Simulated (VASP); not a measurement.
# Si2Ge (F-43m) in VASP: relaxation of cell and atoms with PBE

Aim: the relaxation of cell and atoms of Si2Ge with PBE.

All numbers are computed with VASP 6.6.1; they aren't measurements. Logs are shortened: lines on timing, memory, paths and dates and some standing lists are left out, and cuts for length are marked.

### 1 The cell of the first run

Symmetry: F-43m, No. 216, cubic system. Conventional cell: a = 7.603 Å, b = 7.603 Å, c = 7.603 Å, α = 90.00°, β = 90.00°, γ = 90.00°. Si (site symmetry 3m) has 6 Si at 2.38 to 2.99 Å and 6 Ge at 3.13 to 3.19 Å within 3.2 Å. Within 4.2 Å of Ge (site symmetry -43m) lie 12 Si at 3.19 Å and 4 Ge at 3.29 Å. Within 4.1 Å of Ge (site symmetry -43m) lie 12 Si at 3.13 Å and 4 Ge at 3.29 Å.

The cell was generated, and may not be a known phase.

### 2 Relaxation of cell and atoms, PBE

Input file INCAR:

```
SYSTEM = Si2Ge
  PREC = Accurate
  ENCUT = 500
  EDIFF = 1E-7
  ISMEAR = 0
  SIGMA = 0.2
  LREAL = .FALSE.
  LASPH = .TRUE.
  NELM = 120
  ALGO = Normal
  ISIF = 3
  LWAVE = .FALSE.
  LCHARG = .FALSE.
  GGA = PE
  IBRION = 2
  NSW = 36
  EDIFFG = -0.08
  GGA_COMPAT = .FALSE.
  NELMIN = 4
```

Input file KPOINTS:

```
regular mesh
0
G
  4 4 4
  0 0 0
```

Input file POSCAR:

```
Si2Ge
1.0
    0.0000000000      3.8015517700      3.8015517700
    3.8015517700      0.0000000000      3.8015517700
    3.8015517700      3.8015517700      0.0000000000
Si Ge
4 2
Direct
    0.6108465400      0.6108465400      0.6108465400
    0.6108465400      0.6108465400      0.1674603800
    0.6108465400      0.1674603800      0.6108465400
    0.1674603800      0.6108465400      0.6108465400
    0.0000000000      0.0000000000      0.0000000000
    0.2500000000      0.2500000000      0.2500000000
```

Potentials or basis: VASP PAW PBE potentials, release 64 (Si, Ge_d).

Started as:

```bash
$ cat potpaw_PBE.64/Si/POTCAR potpaw_PBE.64/Ge_d/POTCAR > POTCAR
$ mpirun -np 1 vasp_std > vasp.out
```

OUTCAR:

```text
SYSTEM = Si2Ge
   PREC = Accurate
   ENCUT = 500
   EDIFF = 1E-7
   ISMEAR = 0
   LREAL = .FALSE.
   LASPH = .TRUE.
   NELM = 120
   ISIF = 3
   GGA = PE
   IBRION = 2
   NSW = 36
   EDIFFG = -0.08
   NELMIN = 4

 ion  position               nearest neighbor table
   1  0.611  0.611  0.611-   2 2.38   3 2.38   4 2.38   4 2.99   3 2.99   2 2.99
   2  0.611  0.611  0.167-   1 2.38   3 2.38   4 2.38   3 2.99   4 2.99   1 2.99
   3  0.611  0.167  0.611-   1 2.38   2 2.38   4 2.38   4 2.99   2 2.99   1 2.99
   4  0.167  0.611  0.611-   1 2.38   2 2.38   3 2.38   3 2.99   2 2.99   1 2.99
   5  0.000  0.000  0.000-
   6  0.250  0.250  0.250-

  LATTYP: Found a face centered cubic cell.
 ALAT       =     7.6031035400

  Lattice vectors:

 A1 = (   0.0000000000,   3.8015517700,   3.8015517700)
 A2 = (   3.8015517700,   0.0000000000,   3.8015517700)
 A3 = (   3.8015517700,   3.8015517700,   0.0000000000)

Analysis of symmetry for initial positions (statically):
=====================================================================
 Subroutine PRICEL returns:
 Original cell was already a primitive cell.

 Routine SETGRP: Setting up the symmetry group for a
 face centered cubic supercell.

 Subroutine GETGRP returns: Found 24 space group operations
 (whereof 24 operations were pure point group operations)
 out of a pool of 48 trial point group operations.

The static configuration has the point symmetry T_d .

Analysis of symmetry for dynamics (positions and initial velocities):
=====================================================================
 Subroutine PRICEL returns:
 Original cell was already a primitive cell.

 Routine SETGRP: Setting up the symmetry group for a
 face centered cubic supercell.

 Subroutine GETGRP returns: Found 24 space group operations
 (whereof 24 operations were pure point group operations)
 out of a pool of 48 trial point group operations.

The dynamic configuration has the point symmetry T_d .

 Subroutine INISYM returns: Found 24 space group operations
 (whereof 24 operations are pure point group operations),
 and found     1 'primitive' translations

----------------------------------------------------------------------------------------

                                     Primitive cell

  volume of cell :     109.8785

  direct lattice vectors                    reciprocal lattice vectors
     0.000000000  3.801551770  3.801551770    -0.131525238  0.131525238  0.131525238
     3.801551770  0.000000000  3.801551770     0.131525238 -0.131525238  0.131525238
     3.801551770  3.801551770  0.000000000     0.131525238  0.131525238 -0.131525238

  length of vectors
     5.376206071  5.376206071  5.376206071     0.227808394  0.227808394  0.227808394

  position of ions in fractional coordinates (direct lattice)
     0.610846540  0.610846540  0.610846540
     0.610846540  0.610846540  0.167460380
     0.610846540  0.167460380  0.610846540
     0.167460380  0.610846540  0.610846540
     0.000000000  0.000000000  0.000000000
     0.250000000  0.250000000  0.250000000

  ion indices of the primitive-cell ions
   primitive index   ion index
                 1           1
                 2           2
                 3           3
                 4           4
                 5           5
                 6           6

----------------------------------------------------------------------------------------

 KPOINTS: regular mesh

Automatic generation of k-mesh.
 Grid dimensions read from file:
 generate k-points for:    4    4    4

 Generating k-lattice:

  Cartesian coordinates                     Fractional coordinates (reciprocal lattice)
    -0.032881309  0.032881309  0.032881309     0.250000000  0.000000000  0.000000000
     0.032881309 -0.032881309  0.032881309     0.000000000  0.250000000  0.000000000
     0.032881309  0.032881309 -0.032881309     0.000000000  0.000000000  0.250000000

  Length of vectors
     0.056952099  0.056952099  0.056952099

  Shift w.r.t. Gamma in fractional coordinates (k-lattice)
     0.000000000  0.000000000  0.000000000

 Subroutine IBZKPT returns following result:
 ===========================================

 Found      8 irreducible k-points:

 Following reciprocal coordinates:
            Coordinates               Weight
  0.000000  0.000000  0.000000      1.000000
  0.250000  0.000000  0.000000      8.000000
  0.500000  0.000000  0.000000      4.000000
  0.250000  0.250000  0.000000      6.000000
  0.500000  0.250000  0.000000     24.000000
 -0.250000  0.250000  0.000000     12.000000
  0.500000  0.500000  0.000000      3.000000
 -0.250000  0.500000  0.250000      6.000000
   k-points           NKPTS =      8   k-points in BZ     NKDIM =      8   number of bands    NBANDS=     26
   number of dos      NEDOS =    301   number of ions     NIONS =      6
   total plane-waves  NPLWV =  64000
   dimension x,y,z NGX =    40 NGY =   40 NGZ =   40
   dimension x,y,z NGXF=    80 NGYF=   80 NGZF=   80
   ions per type =               4   2
   NGX,Y,Z   is equivalent  to a cutoff of  12.37, 12.37, 12.37 a.u.
   NGXF,Y,Z  is equivalent  to a cutoff of  24.74, 24.74, 24.74 a.u.
 SYSTEM =  Si2Ge
   PREC   = accura    normal or accurate (medium, high low for compatibility)
   ISTART =      0    job   : 0-new  1-cont  2-samecut
   ICHARG =      2    charge: 1-file 2-atom 10-const
   ISPIN  =      1    spin polarized calculation?
   LNONCOLLINEAR =      F non collinear calculations
   LSORBIT =      F    spin-orbit coupling
   LASPH  =      T    aspherical Exc in radial PAW
   ENCUT  =  500.0 eV  36.75 Ry    6.06 a.u.   9.80  9.80  9.80*2*pi/ulx,y,z
   NELM   =    120;   NELMIN=  4; NELMDL= -5     # of ELM steps
   EDIFF  = 0.1E-06   stopping-criterion for ELM
   LREAL  =      F    real-space projection
   EDIFFG = -.8E-01   stopping-criterion for IOM
   NSW    =     36    number of steps for IOM
   IBRION =      2    ionic relax: 0-MD 1-quasi-New 2-CG
   NFREE  =      1    steps in history (QN), initial steepest desc. (CG)
   ISIF   =      3    stress and relaxation
   ISYM   =      2    0-nonsym 1-usesym 2-fastsym
   POTIM  = 0.5000    time-step for ionic-motion
   TEBEG  =    0.0;   TEEND  =   0.0 temperature during run
   PSTRESS=    0.0 pullay stress
   NELECT =      44.0000    total number of electrons
   NUPDOWN=      -1.0000    fix difference up-down
   EMIN   =  10.00;   EMAX   =-10.00  energy-range for DOS
   EFERMI =   0.00;   METHOD = LEGACY
   ISMEAR =     0;   SIGMA  =   0.20  broadening in eV -4-tet -1-fermi 0-gaus
   EFERMI_NEDOS =   21; number of points for ismear=-14 and -15
   IALGO  =     38    algorithm
   IMIX   =      4    mixing-type and parameters
     AMIX     =   0.40;   BMIX     =  1.00
     AMIX_MAG =   1.60;   BMIX_MAG =  1.00
  volume/ion in A,a.u.               =      18.31       123.58
  Fermi-wavevector in a.u.,A,eV,Ry     =   1.206669  2.280274 19.810763  1.456050
  Thomas-Fermi vector in A             =   2.342329
   LORBIT       =      0    0 simple, 1 ext, 2 COOP (PROOUT), +10 PAW based schemes
   GGA     = PE    functional components
   LHFCALC =     F    Hartree Fock is set to
   AEXX    =    0.0000 exact exchange contribution
   IVDW    =     0    specifies the selected vdW correction
   LEPSILON=     F    determine dielectric tensor
   LRPA    =     F    only Hartree local field effects (RPA)
 conjugate gradient relaxation of ions
 non-spin polarized calculation
 Gauss-broadening in eV      SIGMA  =   0.20
  energy-cutoff  :      500.00
  volume of cell :      109.88
 maximum number of plane-waves:      2788
   NGX = 19   NGY = 19   NGZ = 19

--------------------------------------- Ionic step        1  -------------------------------------------

 number of electron      44.0000003 magnetization

 Free energy of the ion-electron system (eV)
  ---------------------------------------------------
  ext. energy  EPLUGINS =         0.00000000
  ---------------------------------------------------
  free energy    TOTEN  =       -26.59358630 eV

  energy without entropy =      -26.51922316  energy(sigma->0) =      -26.55640473

------------------------ aborting loop because EDIFF is reached ----------------------------------------

  FORCE on cell =-STRESS in cart. coord.  units (eV):
  Direction    XX          YY          ZZ          XY          YZ          ZX
  --------------------------------------------------------------------------------------
  -------------------------------------------------------------------------------------
  Total       -0.6760351     -0.6760351     -0.6760351      0.0000000     -0.0000000     -0.0000000
  in kB       -9.8575073     -9.8575073     -9.8575073      0.0000000     -0.0000000     -0.0000000
  external PRESSURE =      -9.8575073 kB  Pullay stress =       0.0000000 kB
[... 265 lines left out ...]
  energy  without entropy=      -27.4287615858  energy(sigma->0) =      -27.45971623

--------------------------------------- Ionic step        8  -------------------------------------------

 number of electron      43.9999972 magnetization

 Free energy of the ion-electron system (eV)
  ---------------------------------------------------
  ext. energy  EPLUGINS =         0.00000000
  ---------------------------------------------------
  free energy    TOTEN  =       -27.49236588 eV

  energy without entropy =      -27.43111407  energy(sigma->0) =      -27.46173998

 E-fermi :   8.4436     XC(G=0): -11.0959

 val. band max:        8.3704245991   @ k =   0.5000   0.2500   0.0000
 cond. band min:       8.5678179793   @ k =   0.5000   0.5000   0.0000
 fundamental gap:      0.1973933802
 Fermi energy:         8.4436484813

 k-point     1 :       0.0000    0.0000    0.0000
  band No.  band energies     occupation
      1     -16.4331      2.00000
      2     -16.4331      2.00000
      3     -16.4331      2.00000
      4     -16.4310      2.00000
      5     -16.4310      2.00000
      6     -16.4071      2.00000
[... 254 lines left out ...]
  FREE ENERGIE OF THE ION-ELECTRON SYSTEM (eV)
  ---------------------------------------------------
  free  energy   TOTEN  =       -27.4923658832 eV

  energy  without entropy=      -27.4311140748  energy(sigma->0) =      -27.46173998

 reached required accuracy - stopping structural energy minimisation
```

Run time: 1.7 min. Hardware: 1 thread of Intel Xeon (Emerald Rapids), shared host; peak memory 0.25 GiB.

Results:

```
Free energy                           : -27.4924 eV
Relaxed volume                        : 16.43 Å³/atom
Relaxed cell                          : a = 5.185 Å, b = 5.185 Å, c = 5.185 Å, α = 60.00°, β = 60.00°, γ = 60.00°
Space group after relaxing (to 0.1 Å) : Fd-3m (No. 227)
Energy gained by relaxing             : 149.8 meV/atom
Ionic steps                           : 8
Pressure after relaxing               : 0.0 GPa
Largest force after relaxing          : 0.004 eV/Å
Band gap on the k mesh                : zero (bands 22 and 23 overlap by 2.16 eV)
```

Forces on the atoms (eV/Å):
```
Si  -0.002 -0.002 -0.002
Si   0.002  0.002 -0.002
Si   0.002 -0.002  0.002
Si  -0.002  0.002  0.002
Ge   0.000  0.000  0.000
Ge   0.000  0.000  0.000
```

Step by step:
| step | energy change (eV) | largest force (eV/Å) | pressure (GPa) | volume (Å³) |
| --- | --- | --- | --- | --- |
| 1 | 0.0000 | 2.1385 | -0.99 | 109.88 |
| 2 | -0.5950 | 0.7745 | -4.48 | 108.10 |
| 3 | -0.7599 | 0.0998 | -4.93 | 106.86 |
| 4 | -0.7705 | 0.1489 | -4.70 | 106.43 |
| 5 | -0.8388 | 0.6347 | 2.00 | 96.63 |
| 6 | -0.8687 | 0.4289 | -0.75 | 99.88 |
| 7 | -0.8971 | 0.1060 | -0.16 | 98.88 |
| 8 | -0.8988 | 0.0036 | 0.02 | 98.59 |

Final structure:
```
Si Ge
1.0
     0.00000    3.66659    3.66659
     3.66659    0.00000    3.66659
     3.66659    3.66659    0.00000
Si Ge
4 2
Direct
  0.62502 0.62502 0.62502
  0.62502 0.62502 0.12494
  0.62502 0.12494 0.62502
  0.12494 0.62502 0.62502
  0.00000 0.00000 0.00000
  0.25000 0.25000 0.25000
```

The gap in the log of VASP goes by the Fermi energy; the results here count the filled bands.